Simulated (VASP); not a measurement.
# RaSe (Fm-3m) in VASP: further runs

RaSe is run at these levels: PBE; tasks: single point.

All numbers are computed with VASP 6.6.1; they aren't measurements. Logs are shortened: lines on timing, memory, paths and dates and some standing lists are left out, and cuts for length are marked.

## 1. The cell of the first run

Symmetry: Fm-3m, No. 225, cubic system. Conventional cell: a = 7.083 Å, b = 7.083 Å, c = 7.083 Å, α = 90.00°, β = 90.00°, γ = 90.00°. Within 4.7 Å of Ra (site symmetry m-3m) lie 6 Se at 3.54 Å. Se (site symmetry m-3m) has 6 Ra at 3.54 Å within 4.7 Å.

## 2. Single point, PBE

File INCAR:

```
  PREC = Accurate
  ENCUT = 500
  EDIFF = 1E-6
  ISMEAR = 0
  SIGMA = 0.1
  LREAL = F
  LASPH = T
  NELM = 120
  ALGO = Normal
  ISIF = 2
  LWAVE = F
  LCHARG = T
  GGA = PE
  LELF = T
  LVHAR = T
  NBANDS = 15
  GGA_COMPAT = F
```

File KPOINTS:

```
Automatic mesh
0
Gamma
  4 4 4
```

File POSCAR:

```
RaSe
1.0
    0.0000000000      3.5415586326      3.5415586326
    3.5415586326      0.0000000000      3.5415586326
    3.5415586326      3.5415586326      0.0000000000
Ra Se
1 1
Direct
    0.5000000000      0.5000000000      0.5000000000
    0.0000000000      0.0000000000      0.0000000000
```

Potentials or basis: VASP PAW PBE potentials, release 64 (Ra_sv, Se).

Run with:

```bash
cat potpaw_PBE.64/Ra_sv/POTCAR potpaw_PBE.64/Se/POTCAR > POTCAR
mpirun -np 1 vasp_std > vasp.out
```

OUTCAR:

```text
PREC = Accurate
   ENCUT = 500
   EDIFF = 1E-6
   ISMEAR = 0
   LREAL = F
   LASPH = T
   NELM = 120
   ISIF = 2
   GGA = PE

 ion  position               nearest neighbor table
   1  0.500  0.500  0.500-
   2  0.000  0.000  0.000-

  LATTYP: Found a face centered cubic cell.
 ALAT       =     7.0831172652

  Lattice vectors:

 A1 = (   0.0000000000,   3.5415586326,   3.5415586326)
 A2 = (   3.5415586326,   0.0000000000,   3.5415586326)
 A3 = (   3.5415586326,   3.5415586326,   0.0000000000)

Analysis of symmetry for initial positions (statically):
=====================================================================
 Subroutine PRICEL returns:
 Original cell was already a primitive cell.

 Routine SETGRP: Setting up the symmetry group for a
 face centered cubic supercell.

 Subroutine GETGRP returns: Found 48 space group operations
 (whereof 48 operations were pure point group operations)
 out of a pool of 48 trial point group operations.

The static configuration has the point symmetry O_h .

Analysis of symmetry for dynamics (positions and initial velocities):
=====================================================================
 Subroutine PRICEL returns:
 Original cell was already a primitive cell.

 Routine SETGRP: Setting up the symmetry group for a
 face centered cubic supercell.

 Subroutine GETGRP returns: Found 48 space group operations
 (whereof 48 operations were pure point group operations)
 out of a pool of 48 trial point group operations.

The dynamic configuration has the point symmetry O_h .

 Subroutine INISYM returns: Found 48 space group operations
 (whereof 48 operations are pure point group operations),
 and found     1 'primitive' translations

----------------------------------------------------------------------------------------

                                     Primitive cell

  volume of cell :      88.8410

  direct lattice vectors                    reciprocal lattice vectors
     0.000000000  3.541558633  3.541558633    -0.141180777  0.141180777  0.141180777
     3.541558633  0.000000000  3.541558633     0.141180777 -0.141180777  0.141180777
     3.541558633  3.541558633  0.000000000     0.141180777  0.141180777 -0.141180777

  length of vectors
     5.008520250  5.008520250  5.008520250     0.244532279  0.244532279  0.244532279

  position of ions in fractional coordinates (direct lattice)
     0.500000000  0.500000000  0.500000000
     0.000000000  0.000000000  0.000000000

  ion indices of the primitive-cell ions
   primitive index   ion index
                 1           1
                 2           2

----------------------------------------------------------------------------------------

 KPOINTS: Automatic mesh

Automatic generation of k-mesh.
 Grid dimensions read from file:
 generate k-points for:    4    4    4

 Generating k-lattice:

  Cartesian coordinates                     Fractional coordinates (reciprocal lattice)
    -0.035295194  0.035295194  0.035295194     0.250000000  0.000000000  0.000000000
     0.035295194 -0.035295194  0.035295194     0.000000000  0.250000000  0.000000000
     0.035295194  0.035295194 -0.035295194     0.000000000  0.000000000  0.250000000

  Length of vectors
     0.061133070  0.061133070  0.061133070

  Shift w.r.t. Gamma in fractional coordinates (k-lattice)
     0.000000000  0.000000000  0.000000000

 Subroutine IBZKPT returns following result:
 ===========================================

 Found      8 irreducible k-points:

 Following reciprocal coordinates:
            Coordinates               Weight
  0.000000  0.000000  0.000000      1.000000
  0.250000  0.000000  0.000000      8.000000
  0.500000  0.000000  0.000000      4.000000
  0.250000  0.250000  0.000000      6.000000
  0.500000  0.250000  0.000000     24.000000
 -0.250000  0.250000  0.000000     12.000000
  0.500000  0.500000  0.000000      3.000000
 -0.250000  0.500000  0.250000      6.000000
   k-points           NKPTS =      8   k-points in BZ     NKDIM =      8   number of bands    NBANDS=     15
   number of dos      NEDOS =    301   number of ions     NIONS =      2
   total plane-waves  NPLWV =  64000
   dimension x,y,z NGX =    40 NGY =   40 NGZ =   40
   dimension x,y,z NGXF=    80 NGYF=   80 NGZF=   80
   ions per type =               1   1
   NGX,Y,Z   is equivalent  to a cutoff of  13.28, 13.28, 13.28 a.u.
   NGXF,Y,Z  is equivalent  to a cutoff of  26.55, 26.55, 26.55 a.u.
 SYSTEM =  unknown system
   PREC   = accura    normal or accurate (medium, high low for compatibility)
   ISTART =      0    job   : 0-new  1-cont  2-samecut
   ICHARG =      2    charge: 1-file 2-atom 10-const
   ISPIN  =      1    spin polarized calculation?
   LNONCOLLINEAR =      F non collinear calculations
   LSORBIT =      F    spin-orbit coupling
   LASPH  =      T    aspherical Exc in radial PAW
   ENCUT  =  500.0 eV  36.75 Ry    6.06 a.u.   9.13  9.13  9.13*2*pi/ulx,y,z
[... 78 lines left out ...]
      2      -9.8199      2.00000
      3      -9.0557      2.00000
      4      -9.0557      2.00000
      5      -8.4422      2.00000
      6       0.2011      2.00000
      7       0.8532      2.00000
      8       0.8532      2.00000
      9       4.8531      0.00000
     10       5.4677      0.00000
     11       5.8279      0.00000
     12       5.8279      0.00000
     13       7.2199      0.00000
     14       7.2199      0.00000
     15       9.4325      0.00000

 k-point     3 :       0.5000    0.0000    0.0000
  band No.  band energies     occupation
      1     -27.4083      2.00000
      2     -10.0853      2.00000
      3      -9.0669      2.00000
      4      -9.0669      2.00000
      5      -8.1431      2.00000
      6      -0.4259      2.00000
      7       0.5287      2.00000
      8       0.5287      2.00000
      9       5.9921      0.00000
     10       6.4145      0.00000
     11       7.2145      0.00000
     12       7.2145      0.00000
     13       8.4259      0.00000
     14       8.4259      0.00000
     15       9.3896      0.00000

 k-point     4 :       0.2500    0.2500    0.0000
  band No.  band energies     occupation
      1     -27.4113      2.00000
      2      -9.7082      2.00000
      3      -9.1019      2.00000
      4      -9.1019      2.00000
      5      -8.5712      2.00000
      6       0.1887      2.00000
      7       1.1418      2.00000
      8       1.1418      2.00000
      9       4.1796      0.00000
     10       4.6451      0.00000
     11       6.4331      0.00000
     12       6.6278      0.00000
     13       6.6278      0.00000
     14       8.5971      0.00000
     15       9.7679      0.00000

 k-point     5 :       0.5000    0.2500    0.0000
  band No.  band energies     occupation
      1     -27.4070      2.00000
      2      -9.8344      2.00000
      3      -9.1730      2.00000
      4      -9.1135      2.00000
      5      -8.4690      2.00000
      6       0.1999      2.00000
      7       0.7108      2.00000
      8       0.8175      2.00000
      9       4.6245      0.00000
     10       6.3464      0.00000
     11       7.3193      0.00000
     12       7.5665      0.00000
     13       7.8001      0.00000
     14       7.9145      0.00000
     15       8.8482      0.00000

 k-point     6 :      -0.2500    0.2500    0.0000
  band No.  band energies     occupation
      1     -27.4084      2.00000
      2      -9.9121      2.00000
      3      -9.1745      2.00000
      4      -9.0676      2.00000
      5      -8.3230      2.00000
      6      -0.0935      2.00000
      7       0.5799      2.00000
      8       0.9235      2.00000
      9       5.4577      0.00000
     10       5.7316      0.00000
     11       6.2918      0.00000
     12       6.7734      0.00000
     13       7.9364      0.00000
     14       9.2851      0.00000
     15       9.3442      0.00000

 k-point     7 :       0.5000    0.5000    0.0000
  band No.  band energies     occupation
      1     -27.4056      2.00000
      2      -9.3314      2.00000
      3      -9.1591      2.00000
      4      -9.1591      2.00000
      5      -9.1562      2.00000
      6       0.7942      2.00000
      7       1.1363      2.00000
      8       1.1363      2.00000
      9       3.6124      0.00000
     10       5.7000      0.00000
     11       7.0477      0.00000
     12       7.5631      0.00000
     13       8.2022      0.00000
     14       8.3673      0.00000
     15       8.3673      0.00000

 k-point     8 :      -0.2500    0.5000    0.2500
  band No.  band energies     occupation
      1     -27.4056      2.00000
      2      -9.6614      2.00000
      3      -9.2462      2.00000
      4      -9.2462      2.00000
      5      -8.5428      2.00000
      6       0.3571      2.00000
      7       0.8646      2.00000
      8       0.8646      2.00000
      9       5.3123      0.00000
     10       5.3123      0.00000
     11       6.7479      0.00000
     12       6.8466      0.00000
     13       8.3901      0.00000
     14       9.4510      0.00000
     15       9.6287      0.00000

------------------------ aborting loop because EDIFF is reached ----------------------------------------

  FORCE on cell =-STRESS in cart. coord.  units (eV):
  Direction    XX          YY          ZZ          XY          YZ          ZX
  --------------------------------------------------------------------------------------
  -------------------------------------------------------------------------------------
  Total       -1.4357447     -1.4357447     -1.4357447      0.0000000      0.0000000      0.0000000
  in kB      -25.8925314    -25.8925314    -25.8925314      0.0000000      0.0000000      0.0000000
  external PRESSURE =     -25.8925314 kB  Pullay stress =       0.0000000 kB

 VOLUME and BASIS-vectors are now :
 -----------------------------------------------------------------------------
  energy-cutoff  :      500.00
  volume of cell :       88.84
      direct lattice vectors                 reciprocal lattice vectors
     0.000000000  3.541558633  3.541558633    -0.141180777  0.141180777  0.141180777
     3.541558633  0.000000000  3.541558633     0.141180777 -0.141180777  0.141180777
     3.541558633  3.541558633  0.000000000     0.141180777  0.141180777 -0.141180777

 POSITION                                       TOTAL-FORCE (eV/Angst)
 -----------------------------------------------------------------------------------
      3.54156      3.54156      3.54156        -0.000000     -0.000000     -0.000000
      0.00000      0.00000      0.00000         0.000000      0.000000      0.000000
 -----------------------------------------------------------------------------------
    total drift:                                0.000000     -0.000000     -0.000000

  FREE ENERGIE OF THE ION-ELECTRON SYSTEM (eV)
  ---------------------------------------------------
  free  energy   TOTEN  =        -8.6235720601 eV

  energy  without entropy=       -8.6235720601  energy(sigma->0) =       -8.62357206
```

It took 15 s on 1 thread of Intel Xeon Platinum 8559C (Emerald Rapids), shared host; peak memory 0.24 GiB.

What came out:

- Free energy: -8.6236 eV
- Pressure: -2.6 GPa
- Band gap on the k mesh: 2.04 eV

Caveat: spin-orbit coupling is left out, which moves the levels of the heavy elements. A k mesh can miss the band edges.

## 3. Single point, PBE

This run uses another cell than the first one, of 49.22 Å³/atom.

File INCAR:

```
SYSTEM = RaSe
  PREC = Accurate
  ENCUT = 500
  EDIFF = 1E-6
  ISMEAR = 0
  SIGMA = 0.1
  LREAL = .FALSE.
  LASPH = .TRUE.
  NELM = 120
  ALGO = Normal
  ISIF = 2
  LWAVE = .FALSE.
  LCHARG = .FALSE.
  GGA = PE
  NBANDS = 15
  GGA_COMPAT = .FALSE.
```

File KPOINTS:

```
regular mesh
0
G
  4 4 4
  0 0 0
```

File POSCAR:

```
RaSe
1.0
    0.0000000000      3.6647585438      3.6647585438
    3.6647585438      0.0000000000      3.6647585438
    3.6647585438      3.6647585438      0.0000000000
Ra Se
1 1
Direct
    0.5000000000      0.5000000000      0.5000000000
    0.0000000000      0.0000000000      0.0000000000
```

Potentials or basis: VASP PAW PBE potentials, release 64 (Ra_sv, Se).

Run with:

```bash
cat potpaw_PBE.64/Ra_sv/POTCAR potpaw_PBE.64/Se/POTCAR > POTCAR
mpirun -np 1 vasp_std > vasp.out
```

Run time: 13 s. Hardware: 1 thread of Intel Xeon Platinum 8559C (Emerald Rapids), shared host; peak memory 0.24 GiB.

Results (log left out):

- Free energy: -8.4151 eV
- Pressure: -4.2 GPa
- Band gap on the k mesh: 1.72 eV

Levels at points of the mesh, in eV from the valence-band top:
```
           k point  band 5  band 6  band 7  band 8  band 9  band 10  band 11  band 12
(0.00, 0.00, 0.00)  -10.41    0.00    0.00    0.00    1.72     3.78     3.78     3.78
(0.50, 0.00, 0.00)   -9.72   -1.51   -0.62   -0.62    4.46     4.81     5.56     5.56
(0.50, 0.50, 0.00)  -10.33   -0.52   -0.16   -0.16    2.42     3.97     5.46     5.76
```

Caveat: the cell stands under tension; spin-orbit coupling is left out, which moves the levels of the heavy elements.

## 4. Single point, PBE

This run uses another cell than the first one, of 46.76 Å³/atom.

File INCAR:

```
ALGO = Normal
EDIFF = 1E-6
ENCUT = 500
GGA = PE
GGA_COMPAT = F
ISIF = 2
ISMEAR = 0
LASPH = T
LCHARG = F
LREAL = F
LWAVE = F
NBANDS = 15
NELM = 120
PREC = Accurate
SIGMA = 0.1
```

File KPOINTS:

```
k-points
0
Gamma
  4 4 4
```

File POSCAR:

```
RaSe
1.0
    0.0000000000      3.6026319903      3.6026319903
    3.6026319903      0.0000000000      3.6026319903
    3.6026319903      3.6026319903      0.0000000000
Ra Se
1 1
Direct
    0.5000000000      0.5000000000      0.5000000000
    0.0000000000      0.0000000000      0.0000000000
```

Run with:

```bash
cat potpaw_PBE.64/Ra_sv/POTCAR potpaw_PBE.64/Se/POTCAR > POTCAR
mpirun -np 1 vasp_std > vasp.out
```

It took 15 s on 1 thread of Intel Xeon Platinum 8559C (Emerald Rapids), shared host; peak memory 0.24 GiB.

It converged, with:

```yaml
Free_energy: -8.5342 eV
Pressure: -3.5 GPa
Band_gap_on_the_k_mesh: 1.87 eV
```

Levels at points of the mesh, in eV from the valence-band top:
```csv
k point,band 5,band 6,band 7,band 8,band 9,band 10,band 11,band 12
"(0.00, 0.00, 0.00)",-10.46,0.00,0.00,0.00,1.87,3.82,3.82,3.82
"(0.50, 0.00, 0.00)",-9.57,-1.60,-0.67,-0.67,4.59,4.98,5.76,5.76
"(0.50, 0.50, 0.00)",-10.37,-0.50,-0.15,-0.15,2.39,4.20,5.62,6.02
```

Caveat: the cell stands under tension; spin-orbit coupling is left out, which moves the levels of the heavy elements.

## 5. Single point, PBE

This run uses another cell than the first one, of 50.75 Å³/atom.

File INCAR:

```
SYSTEM = RaSe
PREC = Accurate
ENCUT = 500
EDIFF = 1E-6
ISMEAR = 0
SIGMA = 0.1
LREAL = .False.
LASPH = .True.
NELM = 120
ALGO = Normal
ISIF = 2
LWAVE = .False.
LCHARG = .True.
GGA = PE
LELF = .True.
LVHAR = .True.
NBANDS = 15
GGA_COMPAT = .False.
```

File KPOINTS:

```
regular mesh
0
Gamma
  4 4 4
  0 0 0
```

File POSCAR:

```
RaSe
1.0
    0.0000000000      3.7024649754      3.7024649754
    3.7024649754      0.0000000000      3.7024649754
    3.7024649754      3.7024649754      0.0000000000
Ra Se
1 1
Direct
    0.5000000000      0.5000000000      0.5000000000
    0.0000000000      0.0000000000      0.0000000000
```

Run with:

```bash
cat potpaw_PBE.64/Ra_sv/POTCAR potpaw_PBE.64/Se/POTCAR > POTCAR
mpirun -np 1 vasp_std > vasp.out
```

It took 17 s on 1 thread of Intel Xeon Platinum 8559C (Emerald Rapids), shared host; peak memory 0.24 GiB.

It converged, with:

| Property | Result |
| --- | --- |
| Free energy | -8.3313 eV |
| Pressure | -4.6 GPa |
| Band gap on the k mesh | 1.63 eV |

Levels at points of the mesh, in eV from the valence-band top:
```csv
k point,band 4,band 5,band 6,band 7,band 8,band 9,band 10,band 11,band 12,band 13
"(0.00, 0.00, 0.00)",-10.77,-10.38,0.00,0.00,0.00,1.63,3.74,3.74,3.74,4.49
"(0.50, 0.00, 0.00)",-10.79,-9.79,-1.46,-0.58,-0.58,4.37,4.70,5.45,5.45,6.87
"(0.50, 0.50, 0.00)",-10.84,-10.31,-0.53,-0.16,-0.16,2.43,3.84,5.36,5.61,6.41
```

Caveat: the cell stands under tension; spin-orbit coupling is left out, which moves the levels of the heavy elements.

## 6. Single point, PBE

This run uses another cell than the first one, of 40.32 Å³/atom.

File INCAR:

```
  PREC = Accurate
  ENCUT = 500
  EDIFF = 1E-6
  ISMEAR = 0
  SIGMA = 0.02
  LREAL = F
  LASPH = T
  NELM = 120
  ALGO = Normal
  ISIF = 2
  LWAVE = F
  LCHARG = T
  GGA = PE
  LELF = T
  LVHAR = T
  NBANDS = 15
  GGA_COMPAT = F
```

File KPOINTS:

```
regular mesh
0
Gamma
  8 8 8
```

File POSCAR:

```
RaSe
1.0
    0.0000000000      3.4289194940      3.4289194940
    3.4289194940      0.0000000000      3.4289194940
    3.4289194940      3.4289194940      0.0000000000
Ra Se
1 1
Direct
    0.5000000000      0.5000000000      0.5000000000
    0.0000000000      0.0000000000      0.0000000000
```

Potentials or basis: VASP PAW PBE potentials, release 64 (Ra_sv, Se).

Run with:

```bash
cat potpaw_PBE.64/Ra_sv/POTCAR potpaw_PBE.64/Se/POTCAR > POTCAR
mpirun -np 1 vasp_std > vasp.out
```

Wall time 27 s (1 thread of Intel Xeon Platinum 8559C (Emerald Rapids), shared host); peak memory 0.23 GiB.

It converged, with:

| Quantity | Value |
| --- | --- |
| Free energy | -8.7001 eV |
| Pressure | 0.0 GPa |
| Band gap on the k mesh | 2.25 eV (least direct gap 2.33 eV) |

Levels at points of the mesh, in eV from the valence-band top:
```csv
k point,band 4,band 5,band 6,band 7,band 8,band 9,band 10,band 11,band 12,band 13
"(0.00, 0.00, 0.00)",-9.99,-9.99,0.00,0.00,0.00,2.38,3.92,3.92,3.92,4.91
"(0.50, 0.00, 0.00)",-10.02,-9.06,-1.88,-0.87,-0.87,4.97,5.48,6.32,6.32,7.35
"(0.50, 0.50, 0.00)",-10.16,-10.16,-0.37,-0.08,-0.08,2.25,4.92,6.08,6.84,7.31
```

Caveat: spin-orbit coupling is left out, which moves the levels of the heavy elements.

## 7. Single point, PBE

This run uses another cell than the first one, of 40.32 Å³/atom.

File INCAR:

```
SYSTEM = RaSe
PREC = Accurate
ENCUT = 500
EDIFF = 1E-6
ISMEAR = 0
SIGMA = 0.02
LREAL = .False.
LASPH = .True.
NELM = 120
ALGO = Normal
ISIF = 2
LWAVE = .False.
LCHARG = .True.
GGA = PE
LELF = .True.
LVHAR = .True.
NBANDS = 15
GGA_COMPAT = .False.
```

File KPOINTS:

```
regular mesh
0
Gamma
  8 8 8
  0 0 0
```

POSCAR is that of step 6.

Run with:

```bash
cat potpaw_PBE.64/Ra_sv/POTCAR potpaw_PBE.64/Se/POTCAR > POTCAR
mpirun -np 1 vasp_std > vasp.out
```

It took 23 s on 1 thread of Intel Xeon Platinum 8559C (Emerald Rapids), shared host; peak memory 0.23 GiB.

The run converged. Its results:

```yaml
Free_energy: -8.7001 eV
Pressure: 0.0 GPa
Band_gap_on_the_k_mesh: 2.25 eV (least direct gap 2.33 eV)
```

Levels at points of the mesh, in eV from the valence-band top:
```csv
k point,band 4,band 5,band 6,band 7,band 8,band 9,band 10,band 11,band 12,band 13
"(0.00, 0.00, 0.00)",-9.99,-9.99,0.00,0.00,0.00,2.38,3.92,3.92,3.92,4.91
"(0.50, 0.00, 0.00)",-10.02,-9.06,-1.88,-0.87,-0.87,4.97,5.48,6.32,6.32,7.35
"(0.50, 0.50, 0.00)",-10.16,-10.16,-0.37,-0.08,-0.08,2.25,4.92,6.08,6.84,7.31
```

Caveat: spin-orbit coupling is left out, which moves the levels of the heavy elements. A k mesh can miss the band edges.

## 8. Overview

```csv
cell,k mesh,smearing,gap on the mesh (eV),pressure (GPa)
"a = 5.009 Å, angles 60.0°, 2 atoms",4 × 4 × 4,gaussian 0.1 eV,2.04,-2.6
"a = 5.183 Å, angles 60.0°, 2 atoms",4 × 4 × 4,gaussian 0.1 eV,1.72,-4.2
"a = 5.095 Å, angles 60.0°, 2 atoms",4 × 4 × 4,gaussian 0.1 eV,1.87,-3.5
"a = 5.236 Å, angles 60.0°, 2 atoms",4 × 4 × 4,gaussian 0.1 eV,1.63,-4.6
"a = 4.849 Å, angles 60.0°, 2 atoms",8 × 8 × 8,gaussian 0.02 eV,2.25,0.0
```

Alike in all rows: task single point; level PBE; potentials or basis VASP PAW PBE potentials, release 64 (Ra_sv, Se); no spin polarisation; cutoff (eV) 500.

Caveats: spin-orbit coupling is left out, which moves the levels of the heavy elements; the cell stands under tension (at least some runs).

Total energies depend on the potentials used, so only differences within one code and one set of settings carry meaning.
